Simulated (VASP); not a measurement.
A run of VASP 6.6.1 is set up as follows.

INCAR

```
SYSTEM = PbF2
ALGO = Normal ; EDIFF = 1E-6
ENCUT = 600 ; GGA = PE
GGA_COMPAT = .FALSE. ; ISIF = 2
ISMEAR = 0 ; LASPH = .TRUE.
LCHARG = .FALSE. ; LREAL = .FALSE.
LWAVE = .FALSE. ; NBANDS = 68
NELM = 120 ; PREC = Accurate
SIGMA = 0.05
```

The input KPOINTS:

```
k-points
0
G
  4 6 4
  0 0 0
```

POSCAR

```
PbF2
1.0
    6.2431492367      0.0000000000      0.0000000000
    0.0000000000      3.8046319663      0.0000000000
    0.0000000000      0.0000000000      7.5378565000
Pb F
4 8
Direct
    0.7454101444      0.7500000000      0.1143044298
    0.2545898556      0.2500000000      0.8856955702
    0.7545898556      0.2500000000      0.6143044298
    0.2454101444      0.7500000000      0.3856955702
    0.1416951522      0.7500000000      0.0636004968
    0.8583048478      0.2500000000      0.9363995032
    0.3583048478      0.2500000000      0.5636004968
    0.6416951522      0.7500000000      0.4363995032
    0.5356482118      0.7500000000      0.8324332211
    0.4643517882      0.2500000000      0.1675667789
    0.9643517882      0.2500000000      0.3324332211
    0.0356482118      0.7500000000      0.6675667789
```

Potentials or basis: VASP PAW PBE potentials, release 64 (Pb_d, F).

Launch:

```console
$ cat potpaw_PBE.64/Pb_d/POTCAR potpaw_PBE.64/F/POTCAR > POTCAR
$ mpirun -np 1 vasp_std > vasp.out
```

(1) Estimate the band gap on the k mesh.

(2) What does it give for the largest force?

(3) Predict the pressure.

## Answers

(1) 4.12 eV (least direct gap 4.37 eV).

(2) 0.008 eV/Å.

(3) 7.6 GPa.

Caveat: the cell stands under pressure; spin-orbit coupling is left out, which moves the levels of the heavy elements.

Run time: the PBE single point behind this (12 atoms in its input) took 5.6 min of wall time on one MPI rank of AMD EPYC 9R45 (Zen 5). The host was shared with other jobs.
